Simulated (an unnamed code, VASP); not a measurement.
**ScAl2P3: VASP beside the unnamed code**

The input INCAR:

```
ALGO     = Normal         # electronic algorithm
EDIFF    = 1E-6           # SCF threshold, eV
EDIFFG   = -0.01          # ionic threshold
ENCUT    = 600            # plane-wave cutoff, eV
GGA      = PE             # functional
IBRION   = 2              # ionic algorithm
ISIF     = 3              # what is computed and relaxed
ISMEAR   = 0              # smearing method
LASPH    = T              # aspherical terms in the spheres
LCHARG   = F              # write CHGCAR
LREAL    = F              # projectors in reciprocal space
LWAVE    = F              # write WAVECAR
NELM     = 60             # most SCF steps
NSW      = 100            # ionic steps
PREC     = Accurate       # precision mode
SIGMA    = 0.1            # smearing width, eV
```

Contents of KPOINTS:

```
k-points
0
Gamma
  10 10 6
```

File POSCAR:

```
ScAl2P3
1.0
    3.6754149107      0.0000000000      0.0000000000
    0.0000000000      3.6754149107      0.0000000000
    0.0000000000      0.0000000000      8.3843067709
Sc Al P
1 2 3
Direct
    0.0000000000      0.0000000000      0.8564790495
    0.0000000000      0.0000000000      0.2734711608
    0.5000000000      0.5000000000      0.6205824679
    0.0000000000      0.0000000000      0.5456865214
    0.0000000000      0.5000000000      0.0831257703
    0.5000000000      0.0000000000      0.0831257703
```

Input for the unnamed code:

```yaml
crystal:
  lattice:
    - [3.6754149107, 0.0, 0.0]
    - [0.0, 3.6754149107, 0.0]
    - [0.0, 0.0, 8.3843067709]
  atoms:
    - { symbol: Sc, position: [0.0, 0.0, 0.8564790495] }
    - { symbol: Al, position: [0.0, 0.0, 0.2734711608] }
    - { symbol: Al, position: [0.5, 0.5, 0.6205824679] }
    - { symbol: P, position: [0.0, 0.0, 0.5456865214] }
    - { symbol: P, position: [0.0, 0.5, 0.0831257703] }
    - { symbol: P, position: [0.5, 0.0, 0.0831257703] }
basis:
  ecutwfc: 420
kpoints:
  mp_grid: { grid: [10, 10, 6] }
hamiltonian:
  xc: pbe
scf:
  occupations: { method: gaussian, width: 0.1 }
output:
  forces: true
  stress: true
  eigenvalues: true
relax:
  adjacent_minimum: "off"
  f_tol: 0.01
  max_steps: 80
  cell: { stress_tol: 0.05 }
```

Alike in both runs: task relaxation of cell and atoms; functional PBE; k mesh 10 × 10 × 6; occupations gaussian, width 0.1 eV; no spin polarisation.

```csv
,VASP,unnamed code
version,VASP 6.6.1,unnamed code
potentials or method,"VASP PAW PBE potentials, release 64 (Sc_sv, Al, P)","scalar-relativistic, plane waves, PAW"
plane-wave cutoff (eV),600,420
valence electrons in the cell,32,32
```

|  | VASP | unnamed code | unnamed code less VASP |
| --- | --- | --- | --- |
| gap on the k mesh at the Fermi level, each at its own relaxed structure (eV) | none | none | - |
| relaxed volume (Å³/atom) | 18.79 | 18.80 | +0.011 |
| relaxed length of the cell vector where the two differ most in proportion (Å) | 8.413 | 8.405 | -0.0082 |

A gap of «none» marks a metal or a gap that the smearing closes.

Cost of the runs:

|  | VASP | unnamed code |
| --- | --- | --- |
| wall time | not given | 5.1 min |
| run on | 1 core | 1 thread |
| processor | Intel Xeon Platinum 8375C (Ice Lake) | Intel Xeon at 2.5 GHz (Skylake/Cascade Lake) |
| launch command | `mpirun -np 1 vasp_std > vasp.out` | `dft run input.yaml --threads 1 --pin off --max-ram 2560MiB --backend cpu --events-out ev --progress --plain --runs-dir out` |

Each time is that of a single run on a shared host, so it is rough. The unnamed code's time covers its whole relaxation, of 7 steps. The unnamed code was a development build. These times show the scale of the cost.
